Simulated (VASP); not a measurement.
# Cs2ZnSbCl6 (Fm-3m) in VASP: a series of runs

The runs below take Cs2ZnSbCl6 through single point, relaxation of cell and atoms, with PBE.

Program: VASP 6.6.1. These are calculated values, not measurements. Logs are shortened: lines on timing, memory, paths and dates and some standing lists are left out, and cuts for length are marked.

## Step 1: The cell of the first run

The structure is cubic, space group Fm-3m (No. 225). Conventional cell: a = 10.701 Å, b = 10.701 Å, c = 10.701 Å, α = 90.00°, β = 90.00°, γ = 90.00°. Cs (site symmetry -43m) has 12 Cl at 3.78 Å and 4 Sb at 4.63 Å and 4 Zn at 4.63 Å within 5.0 Å. Within 3.6 Å of Sb (site symmetry m-3m) lie 6 Cl at 2.75 Å. Zn (site symmetry m-3m) has 6 Cl at 2.61 Å within 3.4 Å. Cl (site symmetry 4mm) has 1 Zn at 2.61 Å and 1 Sb at 2.75 Å within 3.4 Å.

## Step 2: Single point, PBE

Contents of INCAR:

```
SYSTEM = Cs2ZnSbCl6
PREC = Accurate
ENCUT = 520
EDIFF = 1E-6
ISMEAR = -1
SIGMA = 0.0312
LREAL = .FALSE.
LASPH = .TRUE.
NELM = 80
ALGO = Normal
ISIF = 2
LWAVE = .FALSE.
LCHARG = .TRUE.
GGA = PE
LELF = .TRUE.
LVHAR = .TRUE.
NBANDS = 50
```

Contents of KPOINTS:

```
Automatic mesh
0
G
  4 4 4
  0 0 0
```

Contents of POSCAR:

```
Cs2ZnSbCl6
1.0
    0.0000000000      5.3505780030      5.3505780030
    5.3505780030      0.0000000000      5.3505780030
    5.3505780030      5.3505780030      0.0000000000
Cs Sb Zn Cl
2 1 1 6
Direct
    0.2500000000      0.2500000000      0.2500000000
    0.7500000000      0.7500000000      0.7500000000
    0.0000000000      0.0000000000      0.0000000000
    0.5000000000      0.5000000000      0.5000000000
    0.7434758508      0.2565241492      0.2565241492
    0.2565241492      0.7434758508      0.2565241492
    0.2565241492      0.7434758508      0.7434758508
    0.7434758508      0.2565241492      0.7434758508
    0.2565241492      0.2565241492      0.7434758508
    0.7434758508      0.7434758508      0.2565241492
```

Potentials or basis: VASP PAW PBE potentials, release 64 (Cs_sv, Sb, Zn, Cl).

The run is started by

```bash
$ cat potpaw_PBE.64/Cs_sv/POTCAR potpaw_PBE.64/Sb/POTCAR potpaw_PBE.64/Zn/POTCAR potpaw_PBE.64/Cl/POTCAR > POTCAR
$ mpirun -np 1 vasp_std > vasp.out
```

OUTCAR:

```text
SYSTEM = Cs2ZnSbCl6
   PREC = Accurate
   ENCUT = 520
   EDIFF = 1E-6
   ISMEAR = -1
   LREAL = .FALSE.
   LASPH = .TRUE.
   NELM = 80
   ISIF = 2
   GGA = PE

 ion  position               nearest neighbor table
   1  0.250  0.250  0.250-
   2  0.750  0.750  0.750-
   3  0.000  0.000  0.000-   5 2.75   6 2.75   7 2.75   8 2.75   9 2.75  10 2.75
   4  0.500  0.500  0.500-   5 2.61   6 2.61   7 2.61   8 2.61   9 2.61  10 2.61
   5  0.743  0.257  0.257-   4 2.61   3 2.75
   6  0.257  0.743  0.257-   4 2.61   3 2.75
   7  0.257  0.743  0.743-   4 2.61   3 2.75
   8  0.743  0.257  0.743-   4 2.61   3 2.75
   9  0.257  0.257  0.743-   4 2.61   3 2.75
  10  0.743  0.743  0.257-   4 2.61   3 2.75

  LATTYP: Found a face centered cubic cell.
 ALAT       =    10.7011560060

  Lattice vectors:

 A1 = (   0.0000000000,   5.3505780030,   5.3505780030)
 A2 = (   5.3505780030,   0.0000000000,   5.3505780030)
 A3 = (   5.3505780030,   5.3505780030,   0.0000000000)

Analysis of symmetry for initial positions (statically):
=====================================================================
 Subroutine PRICEL returns:
 Original cell was already a primitive cell.

 Routine SETGRP: Setting up the symmetry group for a
 face centered cubic supercell.

 Subroutine GETGRP returns: Found 48 space group operations
 (whereof 48 operations were pure point group operations)
 out of a pool of 48 trial point group operations.

The static configuration has the point symmetry O_h .

Analysis of symmetry for dynamics (positions and initial velocities):
=====================================================================
 Subroutine PRICEL returns:
 Original cell was already a primitive cell.

 Routine SETGRP: Setting up the symmetry group for a
 face centered cubic supercell.

 Subroutine GETGRP returns: Found 48 space group operations
 (whereof 48 operations were pure point group operations)
 out of a pool of 48 trial point group operations.

The dynamic configuration has the point symmetry O_h .

 Subroutine INISYM returns: Found 48 space group operations
 (whereof 48 operations are pure point group operations),
 and found     1 'primitive' translations

[... 95 lines left out ...]
   EDIFFG = 0.1E-04   stopping-criterion for IOM
   NSW    =      0    number of steps for IOM
   IBRION =     -1    ionic relax: 0-MD 1-quasi-New 2-CG
   NFREE  =      0    steps in history (QN), initial steepest desc. (CG)
   ISIF   =      2    stress and relaxation
   ISYM   =      2    0-nonsym 1-usesym 2-fastsym
   POTIM  = 0.5000    time-step for ionic-motion
   TEBEG  =    0.0;   TEEND  =   0.0 temperature during run
   PSTRESS=    0.0 pullay stress
   NELECT =      77.0000    total number of electrons
   NUPDOWN=      -1.0000    fix difference up-down
   EMIN   =  10.00;   EMAX   =-10.00  energy-range for DOS
   EFERMI =   0.00;   METHOD = LEGACY
   ISMEAR =    -1;   SIGMA  =   0.03  broadening in eV -4-tet -1-fermi 0-gaus
   EFERMI_NEDOS =   21; number of points for ismear=-14 and -15
   IALGO  =     38    algorithm
   IMIX   =      4    mixing-type and parameters
     AMIX     =   0.40;   BMIX     =  1.00
     AMIX_MAG =   1.60;   BMIX_MAG =  1.00
  volume/ion in A,a.u.               =      30.64       206.74
  Fermi-wavevector in a.u.,A,eV,Ry     =   1.033144  1.952360 14.522688  1.067387
  Thomas-Fermi vector in A             =   2.167377
   LORBIT       =      0    0 simple, 1 ext, 2 COOP (PROOUT), +10 PAW based schemes
   GGA     = PE    functional components
   LHFCALC =     F    Hartree Fock is set to
   AEXX    =    0.0000 exact exchange contribution
   IVDW    =     0    specifies the selected vdW correction
   LEPSILON=     F    determine dielectric tensor
   LRPA    =     F    only Hartree local field effects (RPA)
 non-spin polarized calculation
  energy-cutoff  :      520.00
  volume of cell :      306.36
 maximum number of plane-waves:      8291
   NGX = 29   NGY = 29   NGZ = 29

 number of electron      77.0000019 magnetization

 Free energy of the ion-electron system (eV)
  ---------------------------------------------------
  ext. energy  EPLUGINS =         0.00000000
  ---------------------------------------------------
  free energy    TOTEN  =       -30.88135751 eV

  energy without entropy =      -30.85729468  energy(sigma->0) =      -30.86932610

 E-fermi :   2.7144     XC(G=0):  -8.2574

 val. band max:        2.6870857312   @ k =   0.2500   0.0000   0.0000
 cond. band min:       2.7181924661   @ k =   0.5000   0.2500   0.0000
 fundamental gap:      0.0311067350
 Fermi energy:         2.7143980753

 k-point     1 :       0.0000    0.0000    0.0000
  band No.  band energies     occupation
      1     -19.0878      2.00000
      2     -19.0748      2.00000
      3     -13.5200      2.00000
      4     -13.0139      2.00000
      5     -13.0139      2.00000
      6     -13.0139      2.00000
[... 413 lines left out ...]
     49       8.1586      0.00000
     50       8.3500      0.00000

------------------------ aborting loop because EDIFF is reached ----------------------------------------

  FORCE on cell =-STRESS in cart. coord.  units (eV):
  Direction    XX          YY          ZZ          XY          YZ          ZX
  --------------------------------------------------------------------------------------
  -------------------------------------------------------------------------------------
  Total       -0.1135404     -0.1135404     -0.1135404      0.0000000     -0.0000000      0.0000000
  in kB       -0.5937844     -0.5937844     -0.5937844      0.0000000     -0.0000000      0.0000000
  external PRESSURE =      -0.5937844 kB  Pullay stress =       0.0000000 kB

 VOLUME and BASIS-vectors are now :
 -----------------------------------------------------------------------------
  energy-cutoff  :      520.00
  volume of cell :      306.36
      direct lattice vectors                 reciprocal lattice vectors
     0.000000000  5.350578003  5.350578003    -0.093447848  0.093447848  0.093447848
     5.350578003  0.000000000  5.350578003     0.093447848 -0.093447848  0.093447848
     5.350578003  5.350578003  0.000000000     0.093447848  0.093447848 -0.093447848

 POSITION                                       TOTAL-FORCE (eV/Angst)
 -----------------------------------------------------------------------------------
      2.67529      2.67529      2.67529        -0.000000     -0.000000      0.000000
      8.02587      8.02587      8.02587         0.000000     -0.000000      0.000000
      0.00000      0.00000      0.00000        -0.000000     -0.000000      0.000000
      5.35058      5.35058      5.35058        -0.000000     -0.000000      0.000000
      2.74510      5.35058      5.35058        -0.018982     -0.000000      0.000000
      5.35058      2.74510      5.35058        -0.000000     -0.018982      0.000000
      7.95605      5.35058      5.35058         0.018982     -0.000000      0.000000
      5.35058      7.95605      5.35058        -0.000000      0.018982      0.000000
      5.35058      5.35058      2.74510        -0.000000     -0.000000     -0.018982
      5.35058      5.35058      7.95605        -0.000000     -0.000000      0.018982
 -----------------------------------------------------------------------------------
    total drift:                                0.000000      0.000000      0.000000

  FREE ENERGIE OF THE ION-ELECTRON SYSTEM (eV)
  ---------------------------------------------------
  free  energy   TOTEN  =       -30.8813575095 eV

  energy  without entropy=      -30.8572946842  energy(sigma->0) =      -30.86932610
```

OSZICAR:

```text
N       E                     dE             d eps       ncg     rms          rms(c)
DAV:   1     0.636726895541E+03    0.63673E+03   -0.31604E+04   800   0.136E+03
DAV:   2     0.489573026500E+02   -0.58777E+03   -0.56248E+03  1008   0.289E+02
DAV:   3    -0.303087027774E+02   -0.79266E+02   -0.78629E+02   934   0.120E+02
DAV:   4    -0.325655504236E+02   -0.22568E+01   -0.22423E+01   968   0.240E+01
DAV:   5    -0.326177179248E+02   -0.52168E-01   -0.52084E-01   976   0.351E+00    0.105E+01
DAV:   6    -0.309354289462E+02    0.16823E+01   -0.27021E+00  1126   0.248E+01    0.657E+00
DAV:   7    -0.308853342994E+02    0.50095E-01   -0.20165E+00  1020   0.506E+00    0.294E+00
DAV:   8    -0.308901304119E+02   -0.47961E-02   -0.33444E-01   990   0.281E+00    0.740E-01
DAV:   9    -0.308791570048E+02    0.10973E-01   -0.51461E-02  1030   0.170E+00    0.231E-01
DAV:  10    -0.308809029948E+02   -0.17460E-02   -0.78984E-03   966   0.338E-01    0.165E-01
DAV:  11    -0.308811823260E+02   -0.27933E-03   -0.64205E-04  1056   0.180E-01    0.564E-02
DAV:  12    -0.308813431842E+02   -0.16086E-03   -0.20521E-04   966   0.802E-02    0.171E-02
DAV:  13    -0.308813587031E+02   -0.15519E-04   -0.63408E-05  1108   0.680E-02    0.171E-02
DAV:  14    -0.308813572956E+02    0.14076E-05   -0.15718E-05  1024   0.250E-02    0.956E-03
DAV:  15    -0.308813575095E+02   -0.21396E-06   -0.36198E-06   928   0.110E-02
   1 F= -.30881358E+02 E0= -.30869326E+02  d E =-.240628E-01
```

stdout:

```text
POSCAR found type information on POSCAR CsSbZnCl
 POSCAR found :  4 types and      10 ions
 scaLAPACK will be used
 LDA part: xc-table for (Slater+PW92), standard interpolation
 POSCAR, INCAR and KPOINTS ok, starting setup
 FFT: planning ... GRIDC
 FFT: planning ... GRID_SOFT
 FFT: planning ... GRID
 WAVECAR not read
 entering main loop
```

It took 4 min on 1 thread of Intel Xeon Platinum 8488C (Sapphire Rapids), shared host; peak memory 0.48 GiB.

What came out:

```
Free energy            : -30.8814 eV
Pressure               : -0.1 GPa
Largest force          : 0.019 eV/Å
Band gap on the k mesh : zero (an odd number of electrons rules out a gap without spin polarisation)
```

Forces on the atoms (eV/Å):
```
Cs   0.000  0.000  0.000
Cs   0.000  0.000  0.000
Sb   0.000  0.000  0.000
Zn   0.000  0.000  0.000
Cl  -0.019  0.000  0.000
Cl   0.000 -0.019  0.000
Cl   0.019  0.000  0.000
Cl   0.000  0.019  0.000
Cl   0.000  0.000 -0.019
Cl   0.000  0.000  0.019
```

Caveat: spin-orbit coupling is left out, which moves the levels of the heavy elements; an odd number of electrons without spin polarisation forces a metal; a magnetic or distorted state may lie lower.

## Step 3: Relaxation of cell and atoms, PBE

This run uses another cell than the first one, of 31.16 Å³/atom.

Contents of INCAR:

```
PREC = Accurate
ENCUT = 600
EDIFF = 1E-7
ISMEAR = -1
SIGMA = 0.0312
LREAL = F
LASPH = T
NELM = 60
ALGO = Normal
ISIF = 3
LWAVE = F
LCHARG = F
GGA = PE
IBRION = 2
NSW = 100
EDIFFG = -0.01
```

Contents of KPOINTS:

```
Automatic mesh
0
Gamma
  4 4 4
```

Contents of POSCAR:

```
Cs2ZnSbCl6
1.0
    0.0000000000      5.3806620000      5.3806620000
    5.3806620000      0.0000000000      5.3806620000
    5.3806620000      5.3806620000      0.0000000000
Cs Sb Zn Cl
2 1 1 6
Direct
    0.2500000000      0.2500000000      0.2500000000
    0.7500000000      0.7500000000      0.7500000000
    0.0000000000      0.0000000000      0.0000000000
    0.5000000000      0.5000000000      0.5000000000
    0.7537300000      0.2462700000      0.2462700000
    0.2462700000      0.7537300000      0.2462700000
    0.2462700000      0.7537300000      0.7537300000
    0.7537300000      0.2462700000      0.7537300000
    0.2462700000      0.2462700000      0.7537300000
    0.7537300000      0.7537300000      0.2462700000
```

Potentials or basis: VASP PAW PBE potentials, release 64 (Cs_sv, Sb, Zn, Cl).

The run is started by

```bash
$ cat potpaw_PBE.64/Cs_sv/POTCAR potpaw_PBE.64/Sb/POTCAR potpaw_PBE.64/Zn/POTCAR potpaw_PBE.64/Cl/POTCAR > POTCAR
$ mpirun -np 1 vasp_std > vasp.out
```

Run time: 22 min. Hardware: 1 thread of Intel Xeon Platinum 8488C (Sapphire Rapids), shared host; peak memory 0.71 GiB.

It converged, with:

```yaml
Free_energy: -30.8830 eV
Relaxed_volume: 30.60 Å³/atom
Relaxed_cell: a = 7.564 Å, b = 7.564 Å, c = 7.564 Å, α = 60.00°, β = 60.00°, γ = 60.00°
Space_group_after_relaxing_to_0.1_Å: Fm-3m (No. 225)
Energy_gained_by_relaxing: 11.3 meV/atom
Ionic_steps: 8
Pressure_after_relaxing: 0.0 GPa
Largest_force_after_relaxing: 0.004 eV/Å
Band_gap_on_the_k_mesh: zero (an odd number of electrons rules out a gap without spin polarisation)
```

Forces in eV/Å, atoms in the order of the input:
```
Cs   0.000  0.000  0.000
Cs   0.000  0.000  0.000
Sb   0.000  0.000  0.000
Zn   0.000  0.000  0.000
Cl  -0.004  0.000  0.000
Cl   0.000 -0.004  0.000
Cl   0.004  0.000  0.000
Cl   0.000  0.004  0.000
Cl   0.000  0.000 -0.004
Cl   0.000  0.000  0.004
```

The path:
```tsv
step	energy change (eV)	largest force (eV/Å)	pressure (GPa)	volume (Å³)
1	0.0000	0.4051	0.58	311.56
2	-0.0447	0.2411	-0.12	316.63
3	-0.0528	0.1490	-0.53	319.98
4	-0.0758	0.1260	-0.40	316.45
5	-0.1111	0.0479	0.12	306.01
6	-0.1113	0.0368	0.19	304.93
7	-0.1127	0.0155	-0.02	306.36
8	-0.1128	0.0035	0.02	306.03
```

Final structure:
```
CELL_PARAMETERS angstrom
0.00000 5.34863 5.34863
5.34863 0.00000 5.34863
5.34863 5.34863 0.00000
ATOMIC_POSITIONS crystal
Cs 0.25000 0.25000 0.25000
Cs 0.75000 0.75000 0.75000
Sb 0.00000 0.00000 0.00000
Zn 0.50000 0.50000 0.50000
Cl 0.74379 0.25621 0.25621
Cl 0.25621 0.74379 0.25621
Cl 0.25621 0.74379 0.74379
Cl 0.74379 0.25621 0.74379
Cl 0.25621 0.25621 0.74379
Cl 0.74379 0.74379 0.25621
```

Levels at points of the mesh, in eV from the Fermi level:
| k point | band 34 | band 35 | band 36 | band 37 | band 38 | band 39 | band 40 | band 41 | band 42 | band 43 |
| --- | --- | --- | --- | --- | --- | --- | --- | --- | --- | --- |
| (0.00, 0.00, 0.00) | -3.31 | -3.31 | -2.99 | -2.99 | -2.99 | 0.70 | 0.70 | 0.70 | 2.28 | 3.08 |
| (0.50, 0.00, 0.00) | -3.29 | -3.24 | -3.22 | -3.22 | -2.82 | -0.71 | 1.77 | 1.77 | 3.57 | 4.23 |
| (0.50, 0.50, 0.00) | -3.54 | -3.50 | -3.50 | -3.00 | -2.17 | 1.15 | 1.15 | 1.49 | 1.60 | 4.33 |

Caveat: spin-orbit coupling is left out, which moves the levels of the heavy elements; an odd number of electrons without spin polarisation forces a metal; a magnetic or distorted state may lie lower.

The gap in the log of VASP goes by the Fermi energy; the results here count the filled bands.